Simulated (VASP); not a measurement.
# Ti9O20 (a cell with a defect) in VASP: single point with PBE+U

Aim: the single point of Ti9O20 (a cell with a defect) with PBE+U.

All numbers are computed with VASP 6.6.1; they aren't measurements. Logs are shortened: lines on timing, memory, paths and dates and some standing lists are left out, and cuts for length are marked.

**1. The cell of the first run**

The cell holds a defect, 29 atoms: a = 7.767 Å, b = 7.767 Å, c = 7.767 Å, α = 102.01°, β = 113.33°, γ = 113.33°.

**2. Single point, PBE+U, collinear spin (atoms taken out, then relaxed in part)**

The input, INCAR:

```
  PREC = Accurate
  ENCUT = 520
  EDIFF = 1E-6
  ISMEAR = 0
  SIGMA = 0.01
  LREAL = F
  LASPH = T
  NELM = 200
  ALGO = Normal
  ISIF = 2
  LWAVE = F
  LCHARG = F
  ISPIN = 2
  MAGMOM = 0 0 0 0 0 0 0 0 0 0.167 0 0.167 0 0 0 0 0.167 0 0 0 0 0 0.167 0.167 0 0 0.167 0 0
  LORBIT = 11
  LMAXMIX = 4
  LDAU = T
  LDAUTYPE = 2
  LDAUL = 2 -1
  LDAUU = 4 0
  LDAUJ = 0 0
  LDAUPRINT = 1
  GGA = PE
  NELECT = 227.0
  NBANDS = 138
  GGA_COMPAT = F
```

The input, KPOINTS:

```
Automatic mesh
0
Gamma
  2 2 2
  0.5 0.5 0.5
```

The input, POSCAR:

```
Ti9O20
1.0
   -5.7270011024     -1.9090003675     -4.8875564549
    1.9090003675     -5.7270011024      4.8875564549
   -1.9090003675      5.7270011024      4.8875564549
Ti O
9 20
Direct
    0.8002572299      0.6028938160      0.2001035282
    0.5972097121      0.1973634138      0.3971061840
    0.1997427701      0.3998462983      0.8026365862
    0.4027902879      0.7998964718      0.6001537017
    0.6939102042      0.6539296115      0.5590249119
    0.5000000000      0.2500000000      0.7500000000
    0.3060897958      0.8651147077      0.9600194073
    0.9050953004      0.0399805927      0.3460703885
    0.0949046996      0.4409750881      0.1348852923
    0.6844232326      0.8409362523      0.7471315351
    0.5000000000      0.4562398369      0.9562398369
    0.3155767674      0.0627083025      0.1565130197
    0.9015124976      0.2562929723      0.5650446943
    0.0984875024      0.6635321967      0.3547804748
    0.3957469265      0.0073180329      0.8044924451
    0.2010867589      0.6185177371      0.0062966600
    0.0000000000      0.2583573263      0.2583573263
    0.6042530735      0.4087455186      0.6115711065
    0.7989132411      0.8052099011      0.4174309782
    0.6912482780      0.4349553057      0.3364678033
    0.5000000000      0.0437601631      0.5437601631
    0.3087517220      0.6452195252      0.7437070277
    0.9061952828      0.8434869803      0.1590637477
    0.0938047172      0.2528684649      0.9372916975
    0.3877789229      0.5825690218      0.3814822629
    0.2028255879      0.1955075549      0.5912544814
    0.0000000000      0.7416426737      0.7416426737
    0.6122210771      0.9937033400      0.1947900989
    0.7971744121      0.3884288935      0.9926819671
```

Potentials or basis: VASP PAW PBE potentials, release 64 (Ti_sv, O).

Run with:

```sh
cat potpaw_PBE.64/Ti_sv/POTCAR potpaw_PBE.64/O/POTCAR > POTCAR
mpirun -np 1 vasp_std > vasp.out
```

OUTCAR:

```text
PREC = Accurate
   ENCUT = 520
   EDIFF = 1E-6
   ISMEAR = 0
   LREAL = F
   LASPH = T
   NELM = 200
   ISIF = 2
   ISPIN = 2
   LORBIT = 11
   GGA = PE
   NELECT = 227.0

 ion  position               nearest neighbor table
   1  0.800  0.603  0.200-  23 1.87  14 1.93  11 1.96  20 1.99  29 2.05  19 2.06
   2  0.597  0.197  0.397-  12 1.87  20 1.93  21 1.96  13 1.99  18 2.05  28 2.06
   3  0.200  0.400  0.803-  24 1.87  13 1.93  11 1.96  22 1.99  26 2.05  16 2.06
   4  0.403  0.800  0.600-  10 1.87  22 1.93  21 1.96  14 1.99  15 2.05  25 2.06
   5  0.694  0.654  0.559-  10 1.88  19 1.94  27 1.94  18 1.94  25 1.98  20 2.15
   6  0.500  0.250  0.750-  18 1.94  26 1.94  29 1.94  15 1.94  11 2.02  21 2.02
   7  0.306  0.865  0.960-  12 1.88  16 1.94  27 1.94  15 1.94  28 1.98  22 2.15
   8  0.905  0.040  0.346-  23 1.88  28 1.94  17 1.94  26 1.94  19 1.98  13 2.15
   9  0.095  0.441  0.135-  24 1.88  25 1.94  17 1.94  29 1.94  16 1.98  14 2.15
  10  0.684  0.841  0.747-   4 1.87   5 1.88
  11  0.500  0.456  0.956-   3 1.96   1 1.96   6 2.02
  12  0.316  0.063  0.157-   2 1.87   7 1.88
  13  0.902  0.256  0.565-   3 1.93   2 1.99   8 2.15
  14  0.098  0.664  0.355-   1 1.93   4 1.99   9 2.15
  15  0.396  0.007  0.804-   7 1.94   6 1.94   4 2.05
  16  0.201  0.619  0.006-   7 1.94   9 1.98   3 2.06
  17  0.000  0.258  0.258-   9 1.94   8 1.94
  18  0.604  0.409  0.612-   5 1.94   6 1.94   2 2.05
  19  0.799  0.805  0.417-   5 1.94   8 1.98   1 2.06
  20  0.691  0.435  0.336-   2 1.93   1 1.99   5 2.15
  21  0.500  0.044  0.544-   2 1.96   4 1.96   6 2.02
  22  0.309  0.645  0.744-   4 1.93   3 1.99   7 2.15
  23  0.906  0.843  0.159-   1 1.87   8 1.88
  24  0.094  0.253  0.937-   3 1.87   9 1.88
  25  0.388  0.583  0.381-   9 1.94   5 1.98   4 2.06
  26  0.203  0.196  0.591-   8 1.94   6 1.94   3 2.05
  27  0.000  0.742  0.742-   5 1.94   7 1.94
  28  0.612  0.994  0.195-   8 1.94   7 1.98   2 2.06
  29  0.797  0.388  0.993-   9 1.94   6 1.94   1 2.05

  LATTYP: Found a body centered tetragonal cell.
 ALAT       =     8.5373091815
 C/A-ratio  =     1.1449875718

  Lattice vectors:

 A1 = (  -1.9090003675,   5.7270011024,  -4.8875564549)
 A2 = (   1.9090003675,  -5.7270011024,  -4.8875564549)
 A3 = (  -5.7270011024,  -1.9090003675,   4.8875564549)

Analysis of symmetry for initial positions (statically):
=====================================================================
 Subroutine PRICEL returns:
 Original cell was already a primitive cell.

 Routine SETGRP: Setting up the symmetry group for a
 body centered tetragonal supercell.

 Subroutine GETGRP returns: Found  4 space group operations
 (whereof  4 operations were pure point group operations)
 out of a pool of 16 trial point group operations.

[... 505 lines left out ...]
  ---------------------------------------------------
  free energy    TOTEN  =      -224.16258076 eV

  energy without entropy =     -224.16258064  energy(sigma->0) =     -224.16258070

 E-fermi :   2.3448     XC(G=0): -10.1881

 val. band max:        2.3141807767   @ k =   0.2500   0.2500   0.2500
 cond. band min:       2.3767155736   @ k =  -0.2500   0.2500   0.2500
 fundamental gap:      0.0625347969
 Fermi energy:         2.3448315095

 spin component 1

 k-point     1 :       0.2500    0.2500    0.2500
  band No.  band energies     occupation
      1     -55.1310      1.00000
      2     -54.8843      1.00000
      3     -54.8830      1.00000
      4     -54.8789      1.00000
      5     -54.8777      1.00000
      6     -54.8601      1.00000
[... 373 lines left out ...]
    124       6.2925      0.00000
    125       6.3496      0.00000
 Fermi energy:         2.3448315095

 spin component 2

 k-point     1 :       0.2500    0.2500    0.2500
  band No.  band energies     occupation
      1     -55.1557      1.00000
      2     -54.9425      1.00000
      3     -54.9411      1.00000
      4     -54.9374      1.00000
      5     -54.9348      1.00000
      6     -54.9215      1.00000
[... 373 lines left out ...]
    124       6.2355      0.00000
    125       6.3144      0.00000
 [bands above 125 left out]

------------------------ aborting loop because EDIFF is reached ----------------------------------------

  FORCE on cell =-STRESS in cart. coord.  units (eV):
  Direction    XX          YY          ZZ          XY          YZ          ZX
  --------------------------------------------------------------------------------------
  -------------------------------------------------------------------------------------
  Total        6.4688413      6.4688413     -0.7833480     -0.0000069      0.0000000      0.0000000
  in kB       29.0939890     29.0939890     -3.5231532     -0.0000310      0.0000000      0.0000000
  external PRESSURE =      18.2216083 kB  Pullay stress =       0.0000000 kB

 VOLUME and BASIS-vectors are now :
 -----------------------------------------------------------------------------
  energy-cutoff  :      520.00
  volume of cell :      356.23
      direct lattice vectors                 reciprocal lattice vectors
    -5.727001102 -1.909000368 -4.887556455    -0.157150310 -0.052383437  0.000000000
     1.909000368 -5.727001102  4.887556455    -0.052383437 -0.104766873  0.102300609
    -1.909000368  5.727001102  4.887556455    -0.104766873  0.052383437  0.102300609

 POSITION                                       TOTAL-FORCE (eV/Angst)
 -----------------------------------------------------------------------------------
     -3.81415     -3.83447      0.01339         0.062815      0.232435     -0.015865
     -3.80153      0.00385     -0.01339        -0.232435      0.062815      0.015865
     -1.91285      1.92547      4.90095        -0.062815     -0.232435     -0.015865
     -1.92547     -1.91285      4.87416         0.232435     -0.062815      0.015865
     -3.79285     -1.86819      2.53686         0.061142      0.016445     -0.266920
     -3.81800      1.90900      2.44378         0.000000     -0.000000     -0.000000
[... 21 lines left out ...]
     -1.98107     -5.74411      2.81656         0.081390     -0.007980     -0.116833
     -5.71894      1.93875      2.85402         0.006883      0.007180     -0.107570
 -----------------------------------------------------------------------------------
    total drift:                                0.000001     -0.000005      0.000001

  FREE ENERGIE OF THE ION-ELECTRON SYSTEM (eV)
  ---------------------------------------------------
  free  energy   TOTEN  =      -224.1625807552 eV

  energy  without entropy=     -224.1625806351  energy(sigma->0) =     -224.16258070

 total charge

# of ion       s       p       d       tot
------------------------------------------
    1        2.226   6.292   1.589  10.107
    2        2.226   6.292   1.589  10.107
    3        2.226   6.292   1.589  10.107
    4        2.226   6.292   1.589  10.107
    5        2.231   6.301   1.583  10.114
    6        2.228   6.298   1.557  10.082
[... 21 lines left out ...]
   28        1.573   3.472   0.000   5.045
   29        1.572   3.486   0.000   5.058
--------------------------------------------------
tot         51.642 125.387  14.242 191.272

 magnetization (x)

# of ion       s       p       d       tot
------------------------------------------
    1       -0.002  -0.001  -0.053  -0.056
    2       -0.002  -0.001  -0.053  -0.056
    3       -0.002  -0.001  -0.053  -0.056
    4       -0.002  -0.001  -0.053  -0.056
    5       -0.003  -0.003  -0.065  -0.071
    6       -0.001  -0.000  -0.024  -0.025
[... 21 lines left out ...]
   28        0.003   0.151   0.000   0.154
   29        0.002   0.127   0.000   0.130
--------------------------------------------------
tot          0.054   4.524  -0.494   4.084
```

stdout:

```text
POSCAR found type information on POSCAR TiO
 POSCAR found :  2 types and      29 ions
 scaLAPACK will be used
 -----------------------------------------------------------------------------
|                                                                             |
|                                                                             |
|     You have a (more or less) 'large supercell' and for larger cells it     |
|     might be more efficient to use real-space projection operators.         |
|     Therefore, try LREAL= Auto in the INCAR file.                           |
|     Mind: For very accurate calculation, you might also keep the            |
|     reciprocal projection scheme (i.e. LREAL=.FALSE.).                      |
|                                                                             |
 -----------------------------------------------------------------------------

 LDA part: xc-table for (Slater+PW92), standard interpolation
 POSCAR, INCAR and KPOINTS ok, starting setup
 FFT: planning ... GRIDC
 FFT: planning ... GRID_SOFT
 FFT: planning ... GRID
 WAVECAR not read
 entering main loop
 the old and the new charge density differ
 old charge density:   228.00000 new  227.00000
    0.668E+01
```

Wall time 16 min (1 thread of Oxide Virtual Turin-like, shared host); peak memory 0.74 GiB.

Results:

| Item | Value |
| --- | --- |
| Free energy | -224.1626 eV |
| Largest force | 0.577 eV/Å |
| Net moment | 5.00 μB per cell |
| Site moments | Ti -0.06, -0.07, -0.03 (each value once); O +0.25, +0.08, +0.27, +0.13, +0.15, +0.63 (each value once) μB |
| Valence electrons inside the program's atomic spheres | Ti 10.11, 10.08 (each value once); O 4.97, 5.07, 5.01, 5.06, 5.04, 4.90 (each value once) |

Forces in eV/Å, atoms in the order of the input:
```
Ti   0.063  0.232 -0.016
Ti  -0.232  0.063  0.016
Ti  -0.063 -0.232 -0.016
Ti   0.232 -0.063  0.016
Ti   0.061  0.016 -0.267
Ti   0.000  0.000  0.000
Ti  -0.061 -0.016 -0.267
Ti  -0.016  0.061  0.267
Ti   0.016 -0.061  0.267
O   -0.469  0.013  0.335
O    0.000  0.000  0.136
O    0.469 -0.013  0.335
O    0.102  0.003  0.040
O   -0.102 -0.003  0.040
O    0.007 -0.007  0.108
O    0.008  0.081  0.117
O    0.000  0.000  0.008
O   -0.007  0.007  0.108
O   -0.008 -0.081  0.117
O    0.003 -0.102 -0.040
O    0.000  0.000 -0.136
O   -0.003  0.102 -0.040
O   -0.013 -0.469 -0.335
O    0.013  0.469 -0.335
O   -0.081  0.008 -0.117
O   -0.007 -0.007 -0.108
O    0.000  0.000 -0.008
O    0.081 -0.008 -0.117
O    0.007  0.007 -0.108
```

Eigenvalues of the final occupation matrices:
| site | spin | trace | eigenvalues |
| --- | --- | --- | --- |
| site 1 d | 1 | 0.78 | 0.09 0.10 0.11 0.22 0.26 |
| site 1 d | 2 | 0.83 | 0.10 0.12 0.12 0.23 0.27 |
| site 2 d | 1 | 0.78 | 0.09 0.10 0.11 0.22 0.26 |
| site 2 d | 2 | 0.83 | 0.10 0.12 0.12 0.23 0.27 |
| site 3 d | 1 | 0.78 | 0.09 0.10 0.11 0.22 0.26 |
| site 3 d | 2 | 0.83 | 0.10 0.12 0.12 0.23 0.27 |
| site 4 d | 1 | 0.78 | 0.09 0.10 0.11 0.22 0.26 |
| site 4 d | 2 | 0.83 | 0.10 0.12 0.12 0.23 0.27 |
| site 5 d | 1 | 0.77 | 0.09 0.09 0.11 0.24 0.25 |
| site 5 d | 2 | 0.84 | 0.10 0.11 0.12 0.25 0.26 |
| site 6 d | 1 | 0.78 | 0.10 0.10 0.10 0.24 0.25 |
| site 6 d | 2 | 0.80 | 0.10 0.10 0.11 0.24 0.25 |

Caveat: the k points lie up to 0.49 Å⁻¹ apart; the cell carries a net charge on a neutralising background, which shifts energy and pressure; the cell differs from its parent crystal (atoms taken out, then relaxed in part); the cell is charged against a uniform background, so pressure and absolute levels hang on convention.
